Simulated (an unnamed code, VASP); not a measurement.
# SiO2: VASP beside the unnamed code

Contents of INCAR:

```
SYSTEM = SiO2
PREC     = Accurate       ! precision mode
ENCUT    = 520            ! plane-wave cutoff, eV
EDIFF    = 1E-6           ! SCF threshold, eV
ISMEAR   = 0              ! smearing method
SIGMA    = 0.02           ! smearing width, eV
LREAL    = .FALSE.        ! projectors in reciprocal space
LASPH    = .TRUE.         ! aspherical terms in the spheres
NELM     = 100            ! most SCF steps
ALGO     = Normal         ! electronic algorithm
ISIF     = 2              ! what is computed and relaxed
LWAVE    = .FALSE.        ! write WAVECAR
LCHARG   = .FALSE.        ! write CHGCAR
GGA      = PE             ! functional
NBANDS   = 25             ! bands
```

Contents of KPOINTS:

```
regular mesh
0
G
  1 1 1
  0 0 0
```

File POSCAR:

```
SiO2
1.0
   -2.3885848797      2.4146137571      3.7697606263
    2.3704856368     -2.3478870885      3.7159729780
    2.4211115729      2.3804137817     -3.7274496093
Si O
2 4
Direct
   -0.0307515946     -0.0022305666     -0.0007496808
    0.7266070421      0.2897720004      0.5390523173
    0.9500067252      0.6383290985      0.8484468233
    0.3664321211      0.2330867362      0.3625046623
    0.7375185214      0.1218099156      0.1393711296
    0.8822663358      0.0196771364      0.6449320950
```

Input for the unnamed code:

```yaml
crystal:
  lattice:
    - [-2.3885848797, 2.4146137571, 3.7697606263]
    - [2.3704856368, -2.3478870885, 3.715972978]
    - [2.4211115729, 2.3804137817, -3.7274496093]
  atoms:
    - { symbol: Si, position: [-0.0307515946, -0.0022305666, -0.0007496808] }
    - { symbol: Si, position: [0.7266070421, 0.2897720004, 0.5390523173] }
    - { symbol: O, position: [0.9500067252, 0.6383290985, 0.8484468233] }
    - { symbol: O, position: [0.3664321211, 0.2330867362, 0.3625046623] }
    - { symbol: O, position: [0.7375185214, 0.1218099156, 0.1393711296] }
    - { symbol: O, position: [0.8822663358, 0.0196771364, 0.644932095] }
basis:
  ecutwfc: 420
kpoints:
  mp_grid: { grid: [1, 1, 1] }
hamiltonian:
  xc: pbe
scf:
  occupations: { method: gaussian, width: 0.02 }
output:
  forces: true
  stress: true
  eigenvalues: true
```

Change from the starting cell: kmesh displaced: [1, 1, 1] Gamma-centred.

Alike in both runs: task single point; functional PBE; k mesh 1 × 1 × 1; occupations gaussian, width 0.02 eV; no spin polarisation.

|  | VASP | unnamed code |
| --- | --- | --- |
| version | VASP 6.6.1 | unnamed code |
| potentials or method | VASP PAW PBE potentials, release 64 (Si, O), cutoff 520 eV | scalar-relativistic, plane waves, PAW |
| valence electrons in the cell | 32 | 32 |

VASP gave:

- gap on the k mesh at the Fermi level (eV): 5.52
- least direct gap on the mesh (eV): 5.52
- pressure (GPa): 12.6
- traceless stress, the component that is largest in VASP (GPa): 13.53
- rms of the force components (eV/Å): 2.958

Q: Which values does the unnamed code return?

A: gap on the k mesh at the Fermi level (eV): 5.52; least direct gap on the mesh (eV): 5.52; pressure (GPa): 12.6; traceless stress, the component that is largest in VASP (GPa): 13.58; rms of the force components (eV/Å): 2.954.

Atom by atom the forces differ by 0.029 eV/Å (rms over components). The functional is the same, so the differences come from potentials, cutoffs and numerics.

The k mesh is coarse, so the values compare programs but aren't converged.

How long it took:

- unnamed code: 0.81 s of wall time on 1 thread of an Arm Neoverse V2, started by `dft run input.yaml --threads 1 --pin off --max-ram 2560MiB --backend cpu --events-out ev --progress --plain --runs-dir out`.

Each run was timed once on a shared host, so it is rough. A time includes anything else that the run computed. The unnamed code was a development build. These times show the scale of the cost.
